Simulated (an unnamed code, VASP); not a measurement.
## KTe6Br: VASP beside the unnamed code

INCAR

```
PREC = Accurate ; ENCUT = 520
EDIFF = 1E-6 ; ISMEAR = 0
SIGMA = 0.1 ; LREAL = F
LASPH = T ; NELM = 80
ALGO = Normal ; ISIF = 2
LWAVE = F ; LCHARG = F
GGA = PE ; NBANDS = 36
```

File KPOINTS:

```
regular mesh
0
Gamma
  3 3 2
```

Contents of POSCAR:

```
KTe6Br
1.0
    5.9892469500      0.0000000000      0.0000000000
   -2.9946234700      5.1868400000      0.0000000000
    0.0000000000      0.0000000000      9.2928366300
K Te Br
1 6 1
Direct
    0.0000000000      0.0000000000      0.5000000000
    0.5000000000      0.0000000000      0.6639013900
    0.0000000000      0.5000000000      0.6639013900
    0.5000000000      0.5000000000      0.6639013900
    0.0000000000      0.5000000000      0.3360986100
    0.5000000000      0.0000000000      0.3360986100
    0.5000000000      0.5000000000      0.3360986100
    0.0000000000      0.0000000000      0.0000000000
```

Input for the unnamed code:

```yaml
crystal:
  lattice:
    - [5.98924695, 0.0, 0.0]
    - [-2.99462347, 5.18684, 0.0]
    - [0.0, 0.0, 9.29283663]
  atoms:
    - { symbol: K, position: [0.0, 0.0, 0.5] }
    - { symbol: Te, position: [0.5, 0.0, 0.66390139] }
    - { symbol: Te, position: [0.0, 0.5, 0.66390139] }
    - { symbol: Te, position: [0.5, 0.5, 0.66390139] }
    - { symbol: Te, position: [0.0, 0.5, 0.33609861] }
    - { symbol: Te, position: [0.5, 0.0, 0.33609861] }
    - { symbol: Te, position: [0.5, 0.5, 0.33609861] }
    - { symbol: Br, position: [0.0, 0.0, 0.0] }
basis:
  ecutwfc: 420
kpoints:
  mp_grid: { grid: [3, 3, 2] }
hamiltonian:
  xc: pbe
scf:
  occupations: { method: gaussian, width: 0.1 }
  lower_state_search: "off"
output:
  forces: true
  stress: true
  eigenvalues: true
```

Alike in both runs: task single point; functional PBE; k mesh 3 × 3 × 2; occupations gaussian, width 0.1 eV; no spin polarisation.

```csv
,VASP,unnamed code
version,VASP 6.6.1,unnamed code
potentials or method,"VASP PAW PBE potentials, release 64 (K_sv, Te, Br)","scalar-relativistic, plane waves, PAW"
plane-wave cutoff (eV),520,420
valence electrons in the cell,52,112
```

The unnamed code gave:

```
gap on the k mesh at the Fermi level (eV)                     : none
pressure (GPa)                                                : 6.1
traceless stress, the component that is largest in VASP (GPa) : -7.10
rms of the force components (eV/Å)                            : 0.120
```

Task: Estimate VASP's values.

Result: gap on the k mesh at the Fermi level (eV): none; pressure (GPa): 6.1; traceless stress, the component that is largest in VASP (GPa): -7.07; rms of the force components (eV/Å): 0.125.

Atom by atom the forces differ by 0.005 eV/Å (rms over components). A gap of «none» marks a metal or a gap that the smearing closes. With one functional, cell and mesh, what is left measures potentials, basis and numerics. VASP's potentials hold 52 valence electrons a cell and the unnamed code's 112, so a difference there can come from the potentials and not from the codes.

The k mesh is coarse, so the values compare programs but aren't converged. Neither program's run includes spin-orbit coupling.

Time and hardware:

- unnamed code: 12 s of wall time on 1 thread of an Arm Neoverse N1, started by `dft run input.yaml --threads 1 --pin off --max-ram 2560MiB --backend cpu --events-out ev --progress --plain --runs-dir out`.

Each run was timed once on a host shared with other jobs, which can slow it. A run may also have computed things that aren't shown. The unnamed code was a development build. These times show the scale of the cost.
